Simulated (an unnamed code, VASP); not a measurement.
# C: VASP beside the unnamed code

Contents of INCAR:

```
SYSTEM = C
PREC = Accurate
ENCUT = 600
EDIFF = 1E-7
ISMEAR = -1
SIGMA = 0.05
LREAL = .False.
LASPH = .True.
NELM = 80
ALGO = Normal
ISIF = 3
LWAVE = .False.
LCHARG = .False.
GGA = RP
IBRION = 2
NSW = 60
EDIFFG = -0.01
```

File KPOINTS:

```
Automatic mesh
0
Gamma
  13 13 8
  0 0 0
```

Contents of POSCAR:

```
C
1.0
    2.1273203072     -1.2282824400      0.0000000000
    2.1273203072      1.2282824400      0.0000000000
   -1.3790696309      0.0000000000      3.5028300786
C
2
Direct
    0.1666444700      0.1666444700      0.9999069600
    0.8333555300      0.8333555300      0.0000930400
```

input.yaml

```yaml
crystal:
  lattice:
    - [2.1273203072, -1.22828244, 0.0]
    - [2.1273203072, 1.22828244, 0.0]
    - [-1.3790696309, 0.0, 3.5028300786]
  atoms:
    - { symbol: C, position: [0.16664447, 0.16664447, 0.99990696] }
    - { symbol: C, position: [0.83335553, 0.83335553, 9.304e-05] }
hamiltonian:
  xc: rpbe
  pseudopotentials: { kind: paw }
kpoints:
  mp_grid: { grid: [13, 13, 8] }
scf:
  occupations: { method: fermi_dirac, width: 0.05 }
output:
  forces: true
  stress: true
  eigenvalues: true
relax:
  f_tol: 0.01
  max_steps: 40
  cell: { stress_tol: 0.05 }
```

Alike in both runs: task relaxation of cell and atoms; functional RPBE; k mesh 13 × 13 × 8; occupations fermi-dirac, width 0.05 eV; no spin polarisation.

```csv
,VASP,unnamed code
version,VASP 6.6.1,unnamed code
potentials or method,"VASP PAW PBE potentials, release 64 (C)",unnamed-code PAW
plane-wave cutoff (eV),600,420
valence electrons in the cell,8,8
```

```tsv
	VASP	unnamed code	unnamed code less VASP
gap on the k mesh at the Fermi level, each at its own relaxed structure (eV)	1.37	1.46	+0.096
relaxed volume (Å³/atom)	11.40	12.85	+1.449
relaxed length of the cell vector where the two differ most in proportion (Å)	4.512	5.033	+0.5211
```

VASP's potentials were made for PBE, not for RPBE. One of these differences is far larger than is usual between the two programs; its cause wasn't traced.

Noted on VASP's run: the volume moved by over 15 %. Noted on the unnamed code's run: the volume moved by over 15 %; odd divisions of the mesh miss points on the zone boundary, where band edges often lie, so the gap on the mesh can be too wide; the plane-wave basis is chosen anew once the cell has moved, so the energies of steps on either side of that aren't comparable.

How long it took:

|  | VASP | unnamed code |
| --- | --- | --- |
| wall time | not given | 44 s |
| run on | 1 core | 2 threads |
| processor | AMD EPYC 7R43 (Zen 3) | Intel Xeon Platinum 8488C (Sapphire Rapids) |
| launch command | `mpirun -np 1 vasp_std > vasp.out` | `dft run input.yaml --threads 2 --pin off --max-ram 5632MiB --backend cpu --events-out ev --progress --plain --runs-dir out` |

Each time is that of a single run on a shared host, so it is rough. The unnamed code's time covers its whole relaxation, of 28 steps. The unnamed code was a development build. These times show the scale of the cost.
